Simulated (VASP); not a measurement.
Write the native input for VASP 6.6.1 that does the following.

```yaml
Task: single point
Functional: PBE
Potentials_or_basis: VASP PAW PBE potentials, release 64 (Bi_d, Te)
Cutoff: 500 eV
k_mesh: 12 × 12 × 12
Occupations: gaussian, width 0.1 eV
Spin: no spin polarisation
Dipole_correction: no
Further_INCAR_settings: ALGO = Normal; EDIFF = 1e-06; NBANDS = 18
```

The structure of BiTe lies in POSCAR:

```
BiTe
1.0
    0.0000000000      3.2511941646      3.2511941646
    3.2511941646      0.0000000000      3.2511941646
    3.2511941646      3.2511941646      0.0000000000
Bi Te
1 1
Direct
    0.5000000000      0.5000000000      0.5000000000
    0.0000000000      0.0000000000      0.0000000000
```

These files were run (other wordings do the same):

INCAR

```
SYSTEM = BiTe
PREC = Accurate
ENCUT = 500
EDIFF = 1E-6
ISMEAR = 0
SIGMA = 0.1
LREAL = .False.
LASPH = .True.
NELM = 120
ALGO = Normal
ISIF = 2
LWAVE = .False.
LCHARG = .False.
GGA = PE
NBANDS = 18
GGA_COMPAT = .False.
```

KPOINTS

```
regular mesh
0
Gamma
  12 12 12
  0 0 0
```

Potentials or basis: VASP PAW PBE potentials, release 64 (Bi_d, Te).

Run with:

```console
$ cat potpaw_PBE.64/Bi_d/POTCAR potpaw_PBE.64/Te/POTCAR > POTCAR
$ mpirun -np 1 vasp_std > vasp.out
```

It gave:

| Quantity | Value |
| --- | --- |
| Pressure | -0.1 GPa |
| Band gap on the k mesh | zero (an odd number of electrons rules out a gap without spin polarisation) |

Caveat: spin-orbit coupling is left out, which moves the levels of the heavy elements; an odd number of electrons without spin polarisation forces a metal; a magnetic or distorted state may lie lower.

It took 53 s on 1 thread of Intel(R) Xeon(R) Processor (Emerald Rapids), on a shared host, peak memory 0.25 GiB.
